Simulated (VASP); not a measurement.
Input of a VASP 6.6.1 run:

INCAR

```
SYSTEM = Sr2TeS
PREC = Accurate
ENCUT = 500
EDIFF = 1E-6
ISMEAR = 0
SIGMA = 0.001
LREAL = .False.
LASPH = .True.
NELM = 120
ALGO = Normal
ISIF = 2
LWAVE = .False.
LCHARG = .False.
GGA = PE
NBANDS = 24
GGA_COMPAT = .False.
```

KPOINTS

```
Automatic mesh
0
Gamma
  4 4 4
  0 0 0
```

File POSCAR:

```
Sr2TeS
1.0
    2.2465289737      1.2970341077      7.4009441662
   -2.2465289737      1.2970341077      7.4009441662
    0.0000000000     -2.5940682154      7.4009441662
S Te Sr
1 1 2
Direct
    1.0000000000      0.0000000000      0.0000000000
    0.5000000000      0.5000000000      0.5000000000
    0.2577830251      0.2577830251      0.2577830251
    0.7422169749      0.7422169749      0.7422169749
```

Potentials or basis: VASP PAW PBE potentials, release 64 (S, Te, Sr_sv).

The run is started by

```bash
$ cat potpaw_PBE.64/S/POTCAR potpaw_PBE.64/Te/POTCAR potpaw_PBE.64/Sr_sv/POTCAR > POTCAR
$ mpirun -np 1 vasp_std > vasp.out
```

Q: Predict the band gap on the k mesh.

A: 1.67 eV (least direct gap 2.30 eV).

Q: Predict the largest force.

A: 0.010 eV/Å.

Forces on the atoms (eV/Å):
```
S    0.000  0.000  0.000
Te   0.000  0.000  0.000
Sr   0.000  0.000  0.010
Sr   0.000  0.000 -0.010
```

Caveat: spin-orbit coupling is left out, which moves the levels of the heavy elements. A k mesh can miss the band edges.

Timing: the PBE single point behind this (4 atoms in its input) took 1.8 min on one MPI rank of Intel Xeon 8481C. The host was shared with other jobs.
